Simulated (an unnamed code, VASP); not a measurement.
**Sr2BN: VASP beside the unnamed code**

Contents of INCAR:

```
PREC = Accurate
ENCUT = 600
EDIFF = 1E-6
ISMEAR = 0
SIGMA = 0.1
LREAL = False
LASPH = True
NELM = 100
ALGO = Normal
ISIF = 3
LWAVE = False
LCHARG = False
GGA = PE
IBRION = 2
NSW = 100
EDIFFG = -0.01
```

KPOINTS

```
regular mesh
0
Gamma
  12 12 8
```

POSCAR

```
Sr2BN
1.0
    3.8861743787      0.0000000000      0.0000000000
   -1.9430871893      3.3655257355      0.0000000000
    0.0000000000      0.0000000000      6.6904540291
Sr B N
2 1 1
Direct
    0.3333333333      0.6666666667      0.7936859135
    0.6666666667      0.3333333333      0.2063140865
    0.0000000000      0.0000000000      0.5000000000
    0.0000000000      0.0000000000      0.0000000000
```

Input for the unnamed code:

```yaml
crystal:
  lattice:
    - [3.8861743787, 0.0, 0.0]
    - [-1.9430871893, 3.3655257355, 0.0]
    - [0.0, 0.0, 6.6904540291]
  atoms:
    - { symbol: Sr, position: [0.3333333333, 0.6666666667, 0.7936859135] }
    - { symbol: Sr, position: [0.6666666667, 0.3333333333, 0.2063140865] }
    - { symbol: B, position: [0.0, 0.0, 0.5] }
    - { symbol: "N", position: [0.0, 0.0, 0.0] }
basis:
  ecutwfc: 420
kpoints:
  mp_grid: { grid: [12, 12, 8] }
hamiltonian:
  xc: pbe
scf:
  occupations: { method: gaussian, width: 0.1 }
output:
  forces: true
  stress: true
  eigenvalues: true
  write_density: true
  write_potential: true
  elf: true
  volumetric_format: npy
relax:
  adjacent_minimum: "off"
  f_tol: 0.01
  max_steps: 80
  cell: { stress_tol: 0.05 }
```

Alike in both runs: task relaxation of cell and atoms; functional PBE; k mesh 12 × 12 × 8; occupations gaussian, width 0.1 eV; no spin polarisation.

```csv
,VASP,unnamed code
version,VASP 6.6.1,unnamed code
potentials or method,"VASP PAW PBE potentials, release 64 (Sr_sv, B, N)","scalar-relativistic, plane waves, PAW"
plane-wave cutoff (eV),600,420
valence electrons in the cell,28,28
```

|  | VASP | unnamed code | unnamed code less VASP |
| --- | --- | --- | --- |
| gap on the k mesh at the Fermi level, each at its own relaxed structure (eV) | none | none | - |
| relaxed volume (Å³/atom) | 21.97 | 21.90 | -0.069 |
| relaxed length of the cell vector where the two differ most in proportion (Å) | 3.891 | 3.882 | -0.0086 |

A gap of «none» marks a metal or a gap that the smearing closes.

Time and hardware:

- unnamed code: 63 s of wall time on 1 thread of an Arm Neoverse V2, started by `dft run input.yaml --threads 1 --pin off --max-ram 2048MiB --backend cpu --events-out ev --progress --plain --runs-dir out`.

Each time is that of a single run on a host shared with other jobs, which can slow it. The unnamed code's time covers its whole relaxation, of 5 steps. The unnamed code was a development build.
